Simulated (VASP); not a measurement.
# CdI2 in VASP: single point with PBE+D4

Aim: the single point of CdI2 with PBE+D4.

Program: VASP 6.6.1. These are calculated values, not measurements. Logs are shortened: lines on timing, memory, paths and dates and some standing lists are left out, and cuts for length are marked.

## Step 1: The cell of the first run

The cell holds a sheet with vacuum, 3 atoms: a = 4.241 Å, b = 4.241 Å, c = 30.720 Å, α = 90.00°, β = 90.00°, γ = 120.00°.

## Step 2: Single point, PBE+D4

File INCAR:

```
PREC = Accurate ; ENCUT = 400
EDIFF = 1E-6 ; ISMEAR = 0
SIGMA = 0.03 ; LREAL = F
LASPH = T ; NELM = 120
ALGO = Normal ; ISIF = 2
LWAVE = F ; LCHARG = F
LDIPOL = T ; IDIPOL = 3
DIPOL = 0.5 0.5 0.284 ; GGA = PE
IVDW = 13 ; NBANDS = 20
GGA_COMPAT = F ; NELMDL = -8
```

File KPOINTS:

```
Automatic mesh
0
Gamma
  12 12 1
```

File POSCAR:

```
CdI2
1.0
    4.2405636707      0.0000000000      0.0000000000
   -2.1202818353      3.6724358652      0.0000000000
    0.0000000000      0.0000000000     30.7199999998
I Cd
2 1
Direct
    0.3333333333      0.6666666667      0.2277357713
    0.6666666667      0.3333333333      0.3406236037
    0.0000000000      0.0000000000      0.2841796875
```

Potentials or basis: VASP PAW PBE potentials, release 64 (I, Cd).

Started as:

```
> cat potpaw_PBE.64/I/POTCAR potpaw_PBE.64/Cd/POTCAR > POTCAR
> mpirun -np 1 vasp_std > vasp.out
```

OUTCAR:

```text
PREC = Accurate
   ENCUT = 400
   EDIFF = 1E-6
   ISMEAR = 0
   LREAL = F
   LASPH = T
   NELM = 120
   ISIF = 2
   GGA = PE
   IVDW = 13
   NELMDL = -8

 ion  position               nearest neighbor table
   1  0.333  0.667  0.228-   3 3.00   3 3.00   3 3.00
   2  0.667  0.333  0.341-   3 3.00   3 3.00   3 3.00
   3  0.000  0.000  0.284-   1 3.00   2 3.00   1 3.00   2 3.00   2 3.00   1 3.00

  LATTYP: Found a hexagonal cell.
 ALAT       =     4.2405636707
 C/A-ratio  =     7.2443199502

  Lattice vectors:

 A1 = (   4.2405636707,   0.0000000000,   0.0000000000)
 A2 = (  -2.1202818353,   3.6724358652,   0.0000000000)
 A3 = (   0.0000000000,   0.0000000000,  30.7199999998)

Analysis of symmetry for initial positions (statically):
=====================================================================
 Subroutine PRICEL returns:
 Original cell was already a primitive cell.

 Routine SETGRP: Setting up the symmetry group for a
 hexagonal supercell.

 Subroutine GETGRP returns: Found 12 space group operations
 (whereof  6 operations were pure point group operations)
 out of a pool of 24 trial point group operations.

The static configuration has the point symmetry C_3v.
 The point group associated with its full space group is D_3d.

Analysis of symmetry for dynamics (positions and initial velocities):
=====================================================================
 Subroutine PRICEL returns:
 Original cell was already a primitive cell.

 Routine SETGRP: Setting up the symmetry group for a
 hexagonal supercell.

 Subroutine GETGRP returns: Found 12 space group operations
 (whereof  6 operations were pure point group operations)
 out of a pool of 24 trial point group operations.

The dynamic configuration has the point symmetry C_3v.
 The point group associated with its full space group is D_3d.

 Subroutine INISYM returns: Found 12 space group operations
 (whereof  6 operations are pure point group operations),
 and found     1 'primitive' translations

----------------------------------------------------------------------------------------

                                     Primitive cell

  volume of cell :     478.4086

  direct lattice vectors                    reciprocal lattice vectors
     4.240563671  0.000000000  0.000000000     0.235817707  0.136149416  0.000000000
    -2.120281835  3.672435865  0.000000000     0.000000000  0.272298833  0.000000000
     0.000000000  0.000000000 30.720000000     0.000000000  0.000000000  0.032552083

  length of vectors
     4.240563671  4.240563671 30.720000000     0.272298833  0.272298833  0.032552083

  position of ions in fractional coordinates (direct lattice)
     0.333333333  0.666666667  0.227735771
     0.666666667  0.333333333  0.340623604
     0.000000000  0.000000000  0.284179688

  ion indices of the primitive-cell ions
   primitive index   ion index
                 1           1
                 2           2
                 3           3

----------------------------------------------------------------------------------------

 KPOINTS: Automatic mesh

Automatic generation of k-mesh.
 Grid dimensions read from file:
 generate k-points for:   12   12    1

 Generating k-lattice:

  Cartesian coordinates                     Fractional coordinates (reciprocal lattice)
     0.019651476  0.011345785  0.000000000     0.083333333 -0.000000000  0.000000000
     0.000000000  0.022691569  0.000000000     0.000000000  0.083333333  0.000000000
     0.000000000  0.000000000  0.032552083     0.000000000  0.000000000  1.000000000

  Length of vectors
     0.022691569  0.022691569  0.032552083

  Shift w.r.t. Gamma in fractional coordinates (k-lattice)
     0.000000000  0.000000000  0.000000000

 Subroutine IBZKPT returns following result:
 ===========================================

 Found     19 irreducible k-points:

 Following reciprocal coordinates:
            Coordinates               Weight
  0.000000  0.000000  0.000000      1.000000
  0.083333  0.000000  0.000000      6.000000
  0.166667  0.000000  0.000000      6.000000
  0.250000  0.000000  0.000000      6.000000
  0.333333  0.000000  0.000000      6.000000
  0.416667  0.000000  0.000000      6.000000
[... 11 lines left out ...]
  0.333333  0.250000  0.000000     12.000000
  0.333333  0.333333  0.000000      2.000000
   k-points           NKPTS =     19   k-points in BZ     NKDIM =     19   number of bands    NBANDS=     20
   number of dos      NEDOS =    301   number of ions     NIONS =      3
   total plane-waves  NPLWV = 156800
   dimension x,y,z NGX =    28 NGY =   28 NGZ =  200
   dimension x,y,z NGXF=    56 NGYF=   56 NGZF=  400
   ions per type =               2   1
   NGX,Y,Z   is equivalent  to a cutoff of  10.98, 10.98, 10.82 a.u.
   NGXF,Y,Z  is equivalent  to a cutoff of  21.95, 21.95, 21.65 a.u.
 SYSTEM =  unknown system
   PREC   = accura    normal or accurate (medium, high low for compatibility)
   ISTART =      0    job   : 0-new  1-cont  2-samecut
   ICHARG =      2    charge: 1-file 2-atom 10-const
   ISPIN  =      1    spin polarized calculation?
   LNONCOLLINEAR =      F non collinear calculations
   LSORBIT =      F    spin-orbit coupling
   LASPH  =      T    aspherical Exc in radial PAW
   ENCUT  =  400.0 eV  29.40 Ry    5.42 a.u.   6.92  6.92 50.10*2*pi/ulx,y,z
   NELM   =    120;   NELMIN=  2; NELMDL= -8     # of ELM steps
   EDIFF  = 0.1E-05   stopping-criterion for ELM
   LREAL  =      F    real-space projection
[... 7 lines left out ...]
   TEBEG  =    0.0;   TEEND  =   0.0 temperature during run
   PSTRESS=    0.0 pullay stress
   NELECT =      26.0000    total number of electrons
   NUPDOWN=      -1.0000    fix difference up-down
   EMIN   =  10.00;   EMAX   =-10.00  energy-range for DOS
   EFERMI =   0.00;   METHOD = LEGACY
   ISMEAR =     0;   SIGMA  =   0.03  broadening in eV -4-tet -1-fermi 0-gaus
   EFERMI_NEDOS =   21; number of points for ismear=-14 and -15
   IALGO  =     38    algorithm
   IMIX   =      4    mixing-type and parameters
     AMIX     =   0.40;   BMIX     =  1.00
     AMIX_MAG =   1.60;   BMIX_MAG =  1.00
  volume/ion in A,a.u.               =     159.47      1076.15
  Fermi-wavevector in a.u.,A,eV,Ry     =   0.620106  1.171831  5.231876  0.384532
  Thomas-Fermi vector in A             =   1.679140
   LORBIT       =      0    0 simple, 1 ext, 2 COOP (PROOUT), +10 PAW based schemes
   GGA     = PE    functional components
   LHFCALC =     F    Hartree Fock is set to
   AEXX    =    0.0000 exact exchange contribution
   IVDW    =    13    specifies the selected vdW correction
   LEPSILON=     F    determine dielectric tensor
   LRPA    =     F    only Hartree local field effects (RPA)
 non-spin polarized calculation
 Gauss-broadening in eV      SIGMA  =   0.03
  energy-cutoff  :      400.00
  volume of cell :      478.41
 maximum number of plane-waves:      8727
 NGX is ok and might be reduce to    28

 dipolmoment           0.000000      0.000000      0.000002 electrons x Angstroem

 number of electron      26.0000013 magnetization

 dipolmoment           0.000000      0.000000     -0.000000 electrons x Angstroem

 Free energy of the ion-electron system (eV)
  ---------------------------------------------------
  ext. energy  EPLUGINS =         0.00000000
  ---------------------------------------------------
  free energy    TOTEN  =        -5.52108626 eV

  energy without entropy =       -5.52108626  energy(sigma->0) =       -5.52108626

 E-fermi :  -4.2446     XC(G=0):  -2.2356

 val. band max:       -4.4308088698   @ k =   0.0833   0.0000   0.0000
 cond. band min:      -1.9875558011   @ k =   0.5000   0.0000   0.0000
 fundamental gap:      2.4432530687
 Fermi energy:        -4.2445502420

 k-point     1 :       0.0000    0.0000    0.0000
  band No.  band energies     occupation
      1     -16.3766      2.00000
      2     -15.8905      2.00000
      3     -11.9710      2.00000
      4     -11.9710      2.00000
      5     -11.8541      2.00000
      6     -11.7803      2.00000
[... 12 lines left out ...]
     19       1.8979      0.00000
     20       1.9186      0.00000

 k-point     2 :       0.0833    0.0000    0.0000
  band No.  band energies     occupation
      1     -16.3437      2.00000
      2     -15.8812      2.00000
      3     -11.9655      2.00000
      4     -11.9569      2.00000
      5     -11.8475      2.00000
      6     -11.7822      2.00000
[... 12 lines left out ...]
     19       2.0122      0.00000
     20       2.0560      0.00000

 k-point     3 :       0.1667    0.0000    0.0000
  band No.  band energies     occupation
      1     -16.2510      2.00000
      2     -15.8558      2.00000
      3     -11.9526      2.00000
      4     -11.9183      2.00000
      5     -11.8284      2.00000
      6     -11.7856      2.00000
[... 12 lines left out ...]
     19       2.3144      0.00000
     20       2.5300      0.00000

 k-point     4 :       0.2500    0.0000    0.0000
  band No.  band energies     occupation
      1     -16.1169      2.00000
      2     -15.8214      2.00000
      3     -11.9404      2.00000
      4     -11.8769      2.00000
      5     -11.7962      2.00000
      6     -11.7782      2.00000
[... 314 lines left out ...]
 k-point    18 :       0.3333    0.2500    0.0000
  band No.  band energies     occupation
      1     -15.7607      2.00000
      2     -15.7435      2.00000
      3     -11.8481      2.00000
      4     -11.8217      2.00000
      5     -11.7654      2.00000
      6     -11.7410      2.00000
[... 12 lines left out ...]
     19       3.7411      0.00000
     20       3.8388      0.00000

 k-point    19 :       0.3333    0.3333    0.0000
  band No.  band energies     occupation
      1     -15.7392      2.00000
      2     -15.7392      2.00000
      3     -11.8135      2.00000
      4     -11.8135      2.00000
      5     -11.7524      2.00000
      6     -11.7391      2.00000
[... 12 lines left out ...]
     19       3.8160      0.00000
     20       3.9666      0.00000

------------------------ aborting loop because EDIFF is reached ----------------------------------------

 vacuum level on the upper side and lower side of the slab       (xc-potential included)        -0.057        -0.057

  DFT-D4 for vdW energy calculation

  Edisp (eV):   -0.82462

  FORCE on cell =-STRESS in cart. coord.  units (eV):
  Direction    XX          YY          ZZ          XY          YZ          ZX
  --------------------------------------------------------------------------------------
  -------------------------------------------------------------------------------------
  Total      -0.07431    -0.07431    -0.06738    -0.00000    -0.00000     0.00000
  in kB      -0.24888    -0.24888    -0.22566    -0.00000    -0.00000     0.00000
  external pressure =       -0.24 kB  Pullay stress =        0.00 kB

 VOLUME and BASIS-vectors are now :
 -----------------------------------------------------------------------------
  energy-cutoff  :      400.00
  volume of cell :      478.41
      direct lattice vectors                 reciprocal lattice vectors
     4.240563671  0.000000000  0.000000000     0.235817707  0.136149416  0.000000000
    -2.120281835  3.672435865  0.000000000     0.000000000  0.272298833  0.000000000
     0.000000000  0.000000000 30.720000000     0.000000000  0.000000000  0.032552083

 POSITION                                       TOTAL-FORCE (eV/Angst)
 -----------------------------------------------------------------------------------
     -0.00000      2.44829      6.99604         0.000000     -0.000000     -0.017816
      2.12028      1.22415     10.46396        -0.000000      0.000000      0.017816
      0.00000      0.00000      8.73000         0.000000      0.000000     -0.000000
 -----------------------------------------------------------------------------------
    total drift:                               -0.000000     -0.000000     -0.000046

  FREE ENERGIE OF THE ION-ELECTRON SYSTEM (eV)
  ---------------------------------------------------
  free  energy   TOTEN  =        -6.3457074954 eV

  energy  without entropy=       -6.3457074954  energy(sigma->0) =       -6.34570750

 vacuum level on the upper side and lower side of the slab         1.773         1.772
```

Run time: 5.8 min. Hardware: 1 thread of Intel Xeon 8259CL, shared host; peak memory 0.45 GiB.

What came out:

* Free energy: -6.3457 eV
* Largest force: 0.018 eV/Å
* Band gap on the k mesh: 2.44 eV (least direct gap 2.67 eV)
* Dispersion energy per atom: -0.275 eV

Forces in eV/Å, atoms in the order of the input:
```
I    0.000  0.000 -0.018
I    0.000  0.000  0.018
Cd   0.000  0.000  0.000
```

Levels at points of the mesh, in eV from the valence-band top:
| k point | band 11 | band 12 | band 13 | band 14 | band 15 | band 16 |
| --- | --- | --- | --- | --- | --- | --- |
| (0.00, 0.00, 0.00) | -0.28 | 0.00 | 0.00 | 2.88 | 4.55 | 5.88 |
| (0.50, 0.00, 0.00) | -1.31 | -0.50 | -0.23 | 2.44 | 5.09 | 6.21 |

Caveat: spin-orbit coupling is left out, which moves the levels of the heavy elements.
